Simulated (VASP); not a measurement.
# SnSe in VASP: further runs

The runs below take SnSe through single point, with PBE.

Everything below comes from runs of VASP 6.6.1. Logs are shortened: lines on timing, memory, paths and dates and some standing lists are left out, and cuts for length are marked.

**1. The cell of the first run**

The cell holds a slab with vacuum, 2 atoms: a = 4.114 Å, b = 4.114 Å, c = 18.000 Å, α = 90.00°, β = 90.00°, γ = 120.00°.

**2. Single point, PBE**

The input, INCAR:

```
PREC = Accurate
ENCUT = 400
EDIFF = 1E-6
ISMEAR = 0
SIGMA = 0.1
LREAL = F
LASPH = T
NELM = 120
ALGO = Normal
ISIF = 2
LWAVE = F
LCHARG = F
LDIPOL = T
IDIPOL = 3
DIPOL = 0.5 0.5 0.515
GGA = PE
NBANDS = 17
GGA_COMPAT = F
NELMDL = -8
```

The input, KPOINTS:

```
regular mesh
0
Gamma
  6 6 1
```

The input, POSCAR:

```
SnSe
1.0
    4.1135380000      0.0000000000      0.0000000000
   -2.0567690000      3.5624280000      0.0000000000
    0.0000000000      0.0000000000     18.0000000000
Sn Se
1 1
Direct
    0.3333333300      0.6666666700      0.5000000000
    0.6666666700      0.3333333300      0.5297562200
```

Potentials or basis: VASP PAW PBE potentials, release 64 (Sn_d, Se).

The run is started by

```console
$ cat potpaw_PBE.64/Sn_d/POTCAR potpaw_PBE.64/Se/POTCAR > POTCAR
$ mpirun -np 1 vasp_std > vasp.out
```

OUTCAR:

```text
PREC = Accurate
   ENCUT = 400
   EDIFF = 1E-6
   ISMEAR = 0
   LREAL = F
   LASPH = T
   NELM = 120
   ISIF = 2
   GGA = PE
   NELMDL = -8

 ion  position               nearest neighbor table
   1  0.333  0.667  0.500-   2 2.43   2 2.43   2 2.43
   2  0.667  0.333  0.530-   1 2.43   1 2.43   1 2.43

  LATTYP: Found a hexagonal cell.
 ALAT       =     4.1135380000
 C/A-ratio  =     4.3757952400

  Lattice vectors:

 A1 = (   4.1135380000,   0.0000000000,   0.0000000000)
 A2 = (  -2.0567690000,   3.5624280000,   0.0000000000)
 A3 = (   0.0000000000,   0.0000000000,  18.0000000000)

Analysis of symmetry for initial positions (statically):
=====================================================================
 Subroutine PRICEL returns:
 Original cell was already a primitive cell.

 Routine SETGRP: Setting up the symmetry group for a
 hexagonal supercell.

 Subroutine GETGRP returns: Found  6 space group operations
 (whereof  6 operations were pure point group operations)
 out of a pool of 24 trial point group operations.

The static configuration has the point symmetry C_3v.

Analysis of symmetry for dynamics (positions and initial velocities):
=====================================================================
 Subroutine PRICEL returns:
 Original cell was already a primitive cell.

 Routine SETGRP: Setting up the symmetry group for a
 hexagonal supercell.

 Subroutine GETGRP returns: Found  6 space group operations
 (whereof  6 operations were pure point group operations)
 out of a pool of 24 trial point group operations.

The dynamic configuration has the point symmetry C_3v.

 Subroutine INISYM returns: Found  6 space group operations
 (whereof  6 operations are pure point group operations),
 and found     1 'primitive' translations

----------------------------------------------------------------------------------------

                                     Primitive cell

  volume of cell :     263.7753

  direct lattice vectors                    reciprocal lattice vectors
     4.113538000  0.000000000  0.000000000     0.243099736  0.140353714  0.000000000
    -2.056769000  3.562428000  0.000000000     0.000000000  0.280707428  0.000000000
     0.000000000  0.000000000 18.000000000     0.000000000  0.000000000  0.055555556

  length of vectors
     4.113538000  4.113537647 18.000000000     0.280707404  0.280707428  0.055555556

  position of ions in fractional coordinates (direct lattice)
     0.333333330  0.666666670  0.500000000
     0.666666670  0.333333330  0.529756220

  ion indices of the primitive-cell ions
   primitive index   ion index
                 1           1
                 2           2

----------------------------------------------------------------------------------------

 KPOINTS: regular mesh

Automatic generation of k-mesh.
 Grid dimensions read from file:
 generate k-points for:    6    6    1

 Generating k-lattice:

  Cartesian coordinates                     Fractional coordinates (reciprocal lattice)
     0.040516623  0.023392286  0.000000000     0.166666667  0.000000000  0.000000000
     0.000000000  0.046784571  0.000000000     0.000000000  0.166666667  0.000000000
     0.000000000  0.000000000  0.055555556     0.000000000  0.000000000  1.000000000

  Length of vectors
     0.046784567  0.046784571  0.055555556

  Shift w.r.t. Gamma in fractional coordinates (k-lattice)
     0.000000000  0.000000000  0.000000000

 Subroutine IBZKPT returns following result:
 ===========================================

 Found      7 irreducible k-points:

 Following reciprocal coordinates:
            Coordinates               Weight
  0.000000  0.000000  0.000000      1.000000
  0.166667  0.000000  0.000000      6.000000
  0.333333  0.000000  0.000000      6.000000
  0.500000 -0.000000  0.000000      3.000000
  0.166667  0.166667  0.000000      6.000000
  0.333333  0.166667  0.000000     12.000000
  0.333333  0.333333  0.000000      2.000000
   k-points           NKPTS =      7   k-points in BZ     NKDIM =      7   number of bands    NBANDS=     17
   number of dos      NEDOS =    301   number of ions     NIONS =      2
   total plane-waves  NPLWV =  94080
   dimension x,y,z NGX =    28 NGY =   28 NGZ =  120
   dimension x,y,z NGXF=    56 NGYF=   56 NGZF=  240
   ions per type =               1   1
   NGX,Y,Z   is equivalent  to a cutoff of  11.32, 11.32, 11.08 a.u.
   NGXF,Y,Z  is equivalent  to a cutoff of  22.63, 22.63, 22.17 a.u.
 SYSTEM =  unknown system
   PREC   = accura    normal or accurate (medium, high low for compatibility)
   ISTART =      0    job   : 0-new  1-cont  2-samecut
   ICHARG =      2    charge: 1-file 2-atom 10-const
   ISPIN  =      1    spin polarized calculation?
   LNONCOLLINEAR =      F non collinear calculations
   LSORBIT =      F    spin-orbit coupling
   LASPH  =      T    aspherical Exc in radial PAW
   ENCUT  =  400.0 eV  29.40 Ry    5.42 a.u.   6.71  6.71 29.35*2*pi/ulx,y,z
   NELM   =    120;   NELMIN=  2; NELMDL= -8     # of ELM steps
   EDIFF  = 0.1E-05   stopping-criterion for ELM
   LREAL  =      F    real-space projection
   EDIFFG = 0.1E-04   stopping-criterion for IOM
   NSW    =      0    number of steps for IOM
   IBRION =     -1    ionic relax: 0-MD 1-quasi-New 2-CG
   NFREE  =      0    steps in history (QN), initial steepest desc. (CG)
   ISIF   =      2    stress and relaxation
   ISYM   =      2    0-nonsym 1-usesym 2-fastsym
   POTIM  = 0.5000    time-step for ionic-motion
   TEBEG  =    0.0;   TEEND  =   0.0 temperature during run
   PSTRESS=    0.0 pullay stress
   NELECT =      20.0000    total number of electrons
   NUPDOWN=      -1.0000    fix difference up-down
   EMIN   =  10.00;   EMAX   =-10.00  energy-range for DOS
   EFERMI =   0.00;   METHOD = LEGACY
   ISMEAR =     0;   SIGMA  =   0.10  broadening in eV -4-tet -1-fermi 0-gaus
   EFERMI_NEDOS =   21; number of points for ismear=-14 and -15
   IALGO  =     38    algorithm
   IMIX   =      4    mixing-type and parameters
     AMIX     =   0.40;   BMIX     =  1.00
     AMIX_MAG =   1.60;   BMIX_MAG =  1.00
  volume/ion in A,a.u.               =     131.89       890.02
  Fermi-wavevector in a.u.,A,eV,Ry     =   0.692905  1.309400  6.532386  0.480117
  Thomas-Fermi vector in A             =   1.774968
   LORBIT       =      0    0 simple, 1 ext, 2 COOP (PROOUT), +10 PAW based schemes
   GGA     = PE    functional components
   LHFCALC =     F    Hartree Fock is set to
   AEXX    =    0.0000 exact exchange contribution
   IVDW    =     0    specifies the selected vdW correction
   LEPSILON=     F    determine dielectric tensor
   LRPA    =     F    only Hartree local field effects (RPA)
 non-spin polarized calculation
 Gauss-broadening in eV      SIGMA  =   0.10
  energy-cutoff  :      400.00
  volume of cell :      263.78
 maximum number of plane-waves:      4871
 NGX is ok and might be reduce to    28
   NGX = 13   NGY = 13   NGZ = 59

 dipolmoment           0.000000      0.000000     -0.000802 electrons x Angstroem

 number of electron      19.9999993 magnetization

 dipolmoment           0.000000      0.000000      0.006400 electrons x Angstroem

 Free energy of the ion-electron system (eV)
  ---------------------------------------------------
  ext. energy  EPLUGINS =         0.00000000
  ---------------------------------------------------
  free energy    TOTEN  =        -5.83168837 eV

  energy without entropy =       -5.82825088  energy(sigma->0) =       -5.82996963

 E-fermi :  -1.9790     XC(G=0):  -2.5529

 val. band max:       -2.1067556217   @ k =   0.1667   0.1667   0.0000
 cond. band min:      -1.8751373273   @ k =   0.5000  -0.0000   0.0000
 fundamental gap:      0.2316182944
 Fermi energy:        -1.9790326760

 k-point     1 :       0.0000    0.0000    0.0000
  band No.  band energies     occupation
      1     -24.0147      2.00000
      2     -24.0147      2.00000
      3     -23.9207      2.00000
      4     -23.8416      2.00000
      5     -23.8416      2.00000
      6     -17.2528      2.00000
[... 9 lines left out ...]
     16       2.5974      0.00000
     17       3.7168      0.00000

 k-point     2 :       0.1667    0.0000    0.0000
  band No.  band energies     occupation
      1     -24.0313      2.00000
      2     -24.0042      2.00000
      3     -23.9024      2.00000
      4     -23.8451      2.00000
      5     -23.8421      2.00000
      6     -17.0409      2.00000
[... 9 lines left out ...]
     16       2.7336      0.00000
     17       4.0091      0.00000

 k-point     3 :       0.3333    0.0000    0.0000
  band No.  band energies     occupation
      1     -24.0574      2.00000
      2     -23.9832      2.00000
      3     -23.8739      2.00000
      4     -23.8516      2.00000
      5     -23.8432      2.00000
      6     -16.5214      2.00000
[... 9 lines left out ...]
     16       3.5868      0.00000
     17       4.3841      0.00000

 k-point     4 :       0.5000   -0.0000    0.0000
  band No.  band energies     occupation
      1     -24.0688      2.00000
      2     -23.9727      2.00000
      3     -23.8633      2.00000
      4     -23.8530      2.00000
      5     -23.8436      2.00000
      6     -16.1824      2.00000
[... 9 lines left out ...]
     16       4.6355      0.00000
     17       4.8519      0.00000

 k-point     5 :       0.1667    0.1667    0.0000
  band No.  band energies     occupation
      1     -24.0492      2.00000
      2     -23.9904      2.00000
      3     -23.8806      2.00000
      4     -23.8497      2.00000
      5     -23.8434      2.00000
      6     -16.6684      2.00000
[... 9 lines left out ...]
     16       3.2765      0.00000
     17       4.3390      0.00000

 k-point     6 :       0.3333    0.1667    0.0000
  band No.  band energies     occupation
      1     -24.0635      2.00000
      2     -23.9764      2.00000
      3     -23.8633      2.00000
      4     -23.8531      2.00000
      5     -23.8454      2.00000
      6     -16.1922      2.00000
[... 9 lines left out ...]
     16       4.4284      0.00000
     17       4.6267      0.00000

 k-point     7 :       0.3333    0.3333    0.0000
  band No.  band energies     occupation
      1     -24.0635      2.00000
      2     -23.9744      2.00000
      3     -23.8586      2.00000
      4     -23.8513      2.00000
      5     -23.8503      2.00000
      6     -16.0053      2.00000
[... 9 lines left out ...]
     16       4.4210      0.00000
     17       5.2986      0.00000

------------------------ aborting loop because EDIFF is reached ----------------------------------------

 vacuum level on the upper side and lower side of the slab       (xc-potential included)        -0.065        -0.119

  FORCE on cell =-STRESS in cart. coord.  units (eV):
  Direction    XX          YY          ZZ          XY          YZ          ZX
  --------------------------------------------------------------------------------------
  -------------------------------------------------------------------------------------
  Total       11.6920598     11.6920572      1.5333014     -0.0000000      0.0000000      0.0000000
  in kB       71.0178462     71.0178299      9.3133090     -0.0000000      0.0000000      0.0000000
  external PRESSURE =      50.4496617 kB  Pullay stress =       0.0000000 kB

 VOLUME and BASIS-vectors are now :
 -----------------------------------------------------------------------------
  energy-cutoff  :      400.00
  volume of cell :      263.78
      direct lattice vectors                 reciprocal lattice vectors
     4.113538000  0.000000000  0.000000000     0.243099736  0.140353714  0.000000000
    -2.056769000  3.562428000  0.000000000     0.000000000  0.280707428  0.000000000
     0.000000000  0.000000000 18.000000000     0.000000000  0.000000000  0.055555556

 POSITION                                       TOTAL-FORCE (eV/Angst)
 -----------------------------------------------------------------------------------
     -0.00000      2.37495      9.00000         0.000000      0.000000     -2.899642
      2.05677      1.18748      9.53561        -0.000000     -0.000000      2.899642
 -----------------------------------------------------------------------------------
    total drift:                                0.000006     -0.000009     -0.000085

  FREE ENERGIE OF THE ION-ELECTRON SYSTEM (eV)
  ---------------------------------------------------
  free  energy   TOTEN  =        -5.8316883730 eV

  energy  without entropy=       -5.8282508775  energy(sigma->0) =       -5.82996963

 vacuum level on the upper side and lower side of the slab         2.071         2.033
```

It took 44 s on 1 thread of Intel Xeon Platinum 8259CL at 2.50GHz (Skylake/Cascade Lake), shared host; peak memory 0.29 GiB.

Results:

```yaml
Free_energy: -5.8317 eV
Largest_force: 2.900 eV/Å
Band_gap_on_the_k_mesh: 0.23 eV (least direct gap 1.05 eV)
```

Forces on the atoms (eV/Å):
```
Sn   0.000  0.000 -2.900
Se   0.000  0.000  2.900
```

Caveat: semilocal functionals underestimate gaps, and a narrow one can read as zero; spin-orbit coupling is left out, which moves the levels of the heavy elements.

**3. Single point, PBE**

This run uses another cell than the first one.

The input, INCAR:

```
SYSTEM = SnSe
ALGO = Normal
DIPOL = 0.5 0.5 0.373
EDIFF = 1E-6
ENCUT = 400
GGA = PE
GGA_COMPAT = .False.
IDIPOL = 3
ISIF = 2
ISMEAR = 0
LASPH = .True.
LCHARG = .True.
LDIPOL = .True.
LELF = .True.
LREAL = .False.
LVACPOTAV = .True.
LVHAR = .True.
LWAVE = .False.
NBANDS = 17
NELM = 120
NELMDL = -8
PREC = Accurate
SIGMA = 0.1
```

The input, KPOINTS:

```
k-points
0
Gamma
  6 6 1
  0 0 0
```

The input, POSCAR:

```
SnSe
1.0
    3.9204912257      0.0000000000      0.0000000000
   -1.9602456128      3.3952449967      0.0000000000
    0.0000000000      0.0000000000     24.8712239200
Sn Se
1 1
Direct
    0.3333333333      0.6666666667      0.3414335154
    0.6666666667      0.3333333333      0.4038298468
```

Potentials or basis: VASP PAW PBE potentials, release 64 (Sn_d, Se).

The run is started by

```console
$ cat potpaw_PBE.64/Sn_d/POTCAR potpaw_PBE.64/Se/POTCAR > POTCAR
$ mpirun -np 1 vasp_std > vasp.out
```

Run time: 61 s. Hardware: 1 thread of Intel Xeon Platinum 8259CL at 2.50GHz (Skylake/Cascade Lake), shared host; peak memory 0.35 GiB.

Results (log left out):

* Free energy: -8.0091 eV
* Largest force: 0.033 eV/Å
* Band gap on the k mesh: 2.27 eV (least direct gap 2.45 eV)

Forces on the atoms (eV/Å):
```
Sn   0.000  0.000 -0.033
Se   0.000  0.000  0.033
```

Levels at points of the mesh, in eV from the valence-band top:
```csv
k point,band 6,band 7,band 8,band 9,band 10,band 11,band 12,band 13,band 14,band 15
"(0.00, 0.00, 0.00)",-12.54,-5.67,-0.21,-0.21,-0.20,2.34,4.81,4.81,5.04,5.70
"(0.50, 0.00, 0.00)",-11.55,-6.09,-2.49,-1.31,-0.67,2.27,3.85,4.94,6.49,8.05
```

Caveat: spin-orbit coupling is left out, which moves the levels of the heavy elements.
